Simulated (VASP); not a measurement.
# La (Im-3m) in VASP: further runs

Aim: see how the results for La move with the level of theory and the settings. Levels: LDA, BLYP. Tasks: single point.

All numbers are computed with VASP 6.6.1; they aren't measurements. Logs are shortened: lines on timing, memory, paths and dates and some standing lists are left out, and cuts for length are marked.

## Step 1: The cell of the first run

The structure is cubic, space group Im-3m (No. 229). The conventional cell has a = 4.248 Å, b = 4.248 Å, c = 4.248 Å, α = 90.00°, β = 90.00°, γ = 90.00°. Within 4.8 Å of La (site symmetry m-3m) lie 14 La at 3.68 to 4.25 Å.

This isn't the form of La at room conditions, which is double hcp.

## Step 2: Single point, LDA

File INCAR:

```
SYSTEM = La
ALGO = Normal
EDIFF = 1E-6
ENCUT = 500
GGA = CA
GGA_COMPAT = .False.
ISIF = 2
ISMEAR = -1
LASPH = .True.
LCHARG = .True.
LELF = .True.
LMAXMIX = 6
LREAL = .False.
LVHAR = .True.
LWAVE = .False.
NBANDS = 12
NELM = 200
PREC = Accurate
SIGMA = 0.1
```

File KPOINTS:

```
k-points
0
Gamma
  8 8 8
  0 0 0
```

File POSCAR:

```
La
1.0
   -2.1238310000      2.1238310000      2.1238310000
    2.1238310000     -2.1238310000      2.1238310000
    2.1238310000      2.1238310000     -2.1238310000
La
1
Direct
    0.0000000000      0.0000000000      0.0000000000
```

Potentials or basis: VASP PAW LDA potentials, release 64 (La).

On the command line:

```
$ cat potpaw_LDA.64/La/POTCAR > POTCAR
$ mpirun -np 1 vasp_std > vasp.out
```

OUTCAR:

```text
SYSTEM = La
   EDIFF = 1E-6
   ENCUT = 500
   GGA = CA
   ISIF = 2
   ISMEAR = -1
   LASPH = .True.
   LREAL = .False.
   NELM = 200
   PREC = Accurate

 ion  position               nearest neighbor table
   1  0.000  0.000  0.000-

  LATTYP: Found a body centered cubic cell.
 ALAT       =     4.2476620000

  Lattice vectors:

 A1 = (  -2.1238310000,   2.1238310000,   2.1238310000)
 A2 = (   2.1238310000,  -2.1238310000,   2.1238310000)
 A3 = (   2.1238310000,   2.1238310000,  -2.1238310000)

Analysis of symmetry for initial positions (statically):
=====================================================================
 Subroutine PRICEL returns:
 Original cell was already a primitive cell.

 Routine SETGRP: Setting up the symmetry group for a
 body centered cubic supercell.

 Subroutine GETGRP returns: Found 48 space group operations
 (whereof 48 operations were pure point group operations)
 out of a pool of 48 trial point group operations.

The static configuration has the point symmetry O_h .

Analysis of symmetry for dynamics (positions and initial velocities):
=====================================================================
 Subroutine PRICEL returns:
 Original cell was already a primitive cell.

 Routine SETGRP: Setting up the symmetry group for a
 body centered cubic supercell.

 Subroutine GETGRP returns: Found 48 space group operations
 (whereof 48 operations were pure point group operations)
 out of a pool of 48 trial point group operations.

The dynamic configuration has the point symmetry O_h .

 Subroutine INISYM returns: Found 48 space group operations
 (whereof 48 operations are pure point group operations),
 and found     1 'primitive' translations

----------------------------------------------------------------------------------------

                                     Primitive cell

  volume of cell :      38.3195

  direct lattice vectors                    reciprocal lattice vectors
    -2.123831000  2.123831000  2.123831000     0.000000000  0.235423628  0.235423628
     2.123831000 -2.123831000  2.123831000     0.235423628  0.000000000  0.235423628
     2.123831000  2.123831000 -2.123831000     0.235423628  0.235423628  0.000000000

  length of vectors
     3.678583199  3.678583199  3.678583199     0.332939288  0.332939288  0.332939288

  position of ions in fractional coordinates (direct lattice)
     0.000000000  0.000000000  0.000000000

  ion indices of the primitive-cell ions
   primitive index   ion index
                 1           1

----------------------------------------------------------------------------------------

 KPOINTS: k-points

Automatic generation of k-mesh.
 Grid dimensions read from file:
 generate k-points for:    8    8    8

 Generating k-lattice:

  Cartesian coordinates                     Fractional coordinates (reciprocal lattice)
     0.000000000  0.029427954  0.029427954     0.125000000  0.000000000  0.000000000
     0.029427954  0.000000000  0.029427954     0.000000000  0.125000000  0.000000000
     0.029427954  0.029427954  0.000000000     0.000000000  0.000000000  0.125000000

  Length of vectors
     0.041617411  0.041617411  0.041617411

  Shift w.r.t. Gamma in fractional coordinates (k-lattice)
     0.000000000  0.000000000  0.000000000

 Subroutine IBZKPT returns following result:
 ===========================================

 Found     29 irreducible k-points:

 Following reciprocal coordinates:
            Coordinates               Weight
  0.000000  0.000000  0.000000      1.000000
  0.125000  0.000000  0.000000     12.000000
  0.250000  0.000000  0.000000     12.000000
  0.375000  0.000000  0.000000     12.000000
  0.500000  0.000000  0.000000      6.000000
  0.125000  0.125000  0.000000     24.000000
[... 16 lines left out ...]
 -0.250000  0.250000  0.250000      6.000000
 -0.375000  0.375000  0.250000     24.000000
 [... further k-points ...]
   k-points           NKPTS =     29   k-points in BZ     NKDIM =     29   number of bands    NBANDS=     12
   number of dos      NEDOS =    301   number of ions     NIONS =      1
   total plane-waves  NPLWV =  21952
   dimension x,y,z NGX =    28 NGY =   28 NGZ =   28
   dimension x,y,z NGXF=    56 NGYF=   56 NGZF=   56
   ions per type =               1
   NGX,Y,Z   is equivalent  to a cutoff of  12.65, 12.65, 12.65 a.u.
   NGXF,Y,Z  is equivalent  to a cutoff of  25.31, 25.31, 25.31 a.u.
 SYSTEM =  La
   PREC   = accura    normal or accurate (medium, high low for compatibility)
   ISTART =      0    job   : 0-new  1-cont  2-samecut
   ICHARG =      2    charge: 1-file 2-atom 10-const
   ISPIN  =      1    spin polarized calculation?
   LNONCOLLINEAR =      F non collinear calculations
   LSORBIT =      F    spin-orbit coupling
   LASPH  =      T    aspherical Exc in radial PAW
   ENCUT  =  500.0 eV  36.75 Ry    6.06 a.u.   6.71  6.71  6.71*2*pi/ulx,y,z
   NELM   =    200;   NELMIN=  2; NELMDL= -5     # of ELM steps
   EDIFF  = 0.1E-05   stopping-criterion for ELM
   LREAL  =      F    real-space projection
   EDIFFG = 0.1E-04   stopping-criterion for IOM
   NSW    =      0    number of steps for IOM
   IBRION =     -1    ionic relax: 0-MD 1-quasi-New 2-CG
   NFREE  =      0    steps in history (QN), initial steepest desc. (CG)
   ISIF   =      2    stress and relaxation
   ISYM   =      2    0-nonsym 1-usesym 2-fastsym
   POTIM  = 0.5000    time-step for ionic-motion
   TEBEG  =    0.0;   TEEND  =   0.0 temperature during run
   PSTRESS=    0.0 pullay stress
   NELECT =      11.0000    total number of electrons
   NUPDOWN=      -1.0000    fix difference up-down
   EMIN   =  10.00;   EMAX   =-10.00  energy-range for DOS
   EFERMI =   0.00;   METHOD = LEGACY
   ISMEAR =    -1;   SIGMA  =   0.10  broadening in eV -4-tet -1-fermi 0-gaus
   EFERMI_NEDOS =   21; number of points for ismear=-14 and -15
   IALGO  =     38    algorithm
   IMIX   =      4    mixing-type and parameters
     AMIX     =   0.40;   BMIX     =  1.00
     AMIX_MAG =   1.60;   BMIX_MAG =  1.00
  volume/ion in A,a.u.               =      38.32       258.59
  Fermi-wavevector in a.u.,A,eV,Ry     =   1.079939  2.040788 15.868034  1.166268
  Thomas-Fermi vector in A             =   2.215917
   LORBIT       =      0    0 simple, 1 ext, 2 COOP (PROOUT), +10 PAW based schemes
   GGA     = CA    functional components
   LHFCALC =     F    Hartree Fock is set to
   AEXX    =    0.0000 exact exchange contribution
   IVDW    =     0    specifies the selected vdW correction
   LEPSILON=     F    determine dielectric tensor
   LRPA    =     F    only Hartree local field effects (RPA)
 non-spin polarized calculation
  energy-cutoff  :      500.00
  volume of cell :       38.32
 maximum number of plane-waves:       983
   NGX = 13   NGY = 13   NGZ = 13

 number of electron      10.9999999 magnetization

 Free energy of the ion-electron system (eV)
  ---------------------------------------------------
  ext. energy  EPLUGINS =         0.00000000
  ---------------------------------------------------
  free energy    TOTEN  =        -5.42007500 eV

  energy without entropy =       -5.33667879  energy(sigma->0) =       -5.37837690

 E-fermi :   7.3528     XC(G=0):  -9.6386

 val. band max:        7.3506491280   @ k =  -0.3750   0.5000   0.1250
 cond. band min:       7.4399706641   @ k =   0.1250   0.1250   0.1250
 fundamental gap:      0.0893215361
 Fermi energy:         7.3528134542

 k-point     1 :       0.0000    0.0000    0.0000
  band No.  band energies     occupation
      1     -25.4494      2.00000
      2      -8.4833      2.00000
      3      -8.4833      2.00000
      4      -8.4833      2.00000
      5       4.1433      2.00000
      6       8.6628      0.00000
      7       8.6628      0.00000
      8       8.6628      0.00000
      9       8.7881      0.00000
     10       8.7881      0.00000
     11       8.7881      0.00000
     12       9.3234      0.00000

 k-point     2 :       0.1250    0.0000    0.0000
  band No.  band energies     occupation
      1     -25.4226      2.00000
      2      -8.6930      2.00000
      3      -8.5453      2.00000
      4      -8.4857      2.00000
      5       4.6006      2.00000
      6       8.2300      0.00031
      7       8.2483      0.00026
      8       8.6537      0.00000
      9       8.8550      0.00000
     10       9.0086      0.00000
     11       9.0172      0.00000
     12       9.3130      0.00000

 k-point     3 :       0.2500    0.0000    0.0000
  band No.  band energies     occupation
      1     -25.3569      2.00000
      2      -9.1639      2.00000
      3      -8.6905      2.00000
      4      -8.4916      2.00000
      5       5.5034      2.00000
      6       7.7199      0.04965
      7       7.9152      0.00719
      8       8.6466      0.00000
      9       8.9167      0.00000
     10       9.0384      0.00000
     11       9.1480      0.00000
     12       9.2498      0.00000

 k-point     4 :       0.3750    0.0000    0.0000
  band No.  band energies     occupation
      1     -25.2898      2.00000
      2      -9.5951      2.00000
      3      -8.8299      2.00000
      4      -8.4979      2.00000
      5       5.6952      2.00000
      6       7.3217      1.15450
      7       8.5209      0.00002
      8       8.6595      0.00000
      9       8.9479      0.00000
     10       9.0957      0.00000
     11       9.2016      0.00000
     12       9.2698      0.00000

 k-point     5 :       0.5000    0.0000    0.0000
  band No.  band energies     occupation
      1     -25.2617      2.00000
      2      -9.7644      2.00000
      3      -8.8860      2.00000
      4      -8.5006      2.00000
      5       5.5921      2.00000
      6       7.1764      1.70746
      7       8.6692      0.00000
      8       8.7622      0.00000
      9       8.9582      0.00000
     10       9.2145      0.00000
     11       9.2159      0.00000
     12       9.2955      0.00000
[... 228 lines left out ...]
      1     -25.2124      2.00000
      2      -9.4125      2.00000
      3      -9.4125      2.00000
      4      -8.7284      2.00000
      5       7.1525      1.76220
      6       7.1632      1.73894
      7       7.1632      1.73894
      8       8.8388      0.00000
      9       8.9683      0.00000
     10       8.9683      0.00000
     11       9.3108      0.00000
     12       9.3213      0.00000

 k-point    22 :       0.2500    0.2500    0.2500
  band No.  band energies     occupation
      1     -25.2467      2.00000
      2      -9.1528      2.00000
      3      -9.1528      2.00000
      4      -9.1528      2.00000
      5       7.7685      0.03084
      6       7.7685      0.03084
      7       7.7685      0.03084
      8       8.8960      0.00000
      9       9.1022      0.00000
     10       9.1024      0.00000
     11       9.1037      0.00000
     12       9.1840      0.00000

 k-point    23 :      -0.2500    0.2500    0.2500
  band No.  band energies     occupation
      1     -25.2776      2.00000
      2      -9.1930      2.00000
      3      -8.9162      2.00000
      4      -8.9162      2.00000
      5       6.6663      1.99791
      6       7.0812      1.87593
      7       8.4285      0.00004
      8       8.4285      0.00004
      9       8.7220      0.00000
     10       8.8942      0.00000
     11       9.2135      0.00000
     12       9.2135      0.00000

 k-point    24 :      -0.3750    0.3750    0.2500
  band No.  band energies     occupation
      1     -25.2203      2.00000
      2      -9.4401      2.00000
      3      -9.0672      2.00000
      4      -8.9588      2.00000
      5       6.4981      1.99961
      6       6.9589      1.96181
      7       8.4182      0.00005
      8       8.4806      0.00003
      9       8.8428      0.00000
     10       8.9381      0.00000
     11       9.2674      0.00000
     12       9.2812      0.00000

 [... further k-points ...]

------------------------ aborting loop because EDIFF is reached ----------------------------------------

  FORCE on cell =-STRESS in cart. coord.  units (eV):
  Direction    XX          YY          ZZ          XY          YZ          ZX
  --------------------------------------------------------------------------------------
  -------------------------------------------------------------------------------------
  Total       -0.8998971     -0.8998971     -0.8998971      0.0000000     -0.0000000      0.0000000
  in kB      -37.6256137    -37.6256137    -37.6256137      0.0000000     -0.0000000      0.0000000
  external PRESSURE =     -37.6256137 kB  Pullay stress =       0.0000000 kB

 VOLUME and BASIS-vectors are now :
 -----------------------------------------------------------------------------
  energy-cutoff  :      500.00
  volume of cell :       38.32
      direct lattice vectors                 reciprocal lattice vectors
    -2.123831000  2.123831000  2.123831000     0.000000000  0.235423628  0.235423628
     2.123831000 -2.123831000  2.123831000     0.235423628  0.000000000  0.235423628
     2.123831000  2.123831000 -2.123831000     0.235423628  0.235423628  0.000000000

 POSITION                                       TOTAL-FORCE (eV/Angst)
 -----------------------------------------------------------------------------------
      0.00000      0.00000      0.00000         0.000000      0.000000     -0.000000
 -----------------------------------------------------------------------------------
    total drift:                               -0.000000     -0.000000     -0.000000

  FREE ENERGIE OF THE ION-ELECTRON SYSTEM (eV)
  ---------------------------------------------------
  free  energy   TOTEN  =        -5.4200750039 eV

  energy  without entropy=       -5.3366787883  energy(sigma->0) =       -5.37837690
```

Run time: 15 s. Hardware: 1 thread of Intel Xeon 8481C, shared host; peak memory 0.16 GiB.

Results:

```yaml
Free_energy: -5.4201 eV
Pressure: -3.8 GPa
Band_gap_on_the_k_mesh: zero (an odd number of electrons rules out a gap without spin polarisation)
```

Caveat: the cell stands under tension; spin-orbit coupling is left out, which moves the levels of the heavy elements.

(Part 1 of 2 ends here.)

The gap in the log of VASP goes by the Fermi energy; the results here count the filled bands.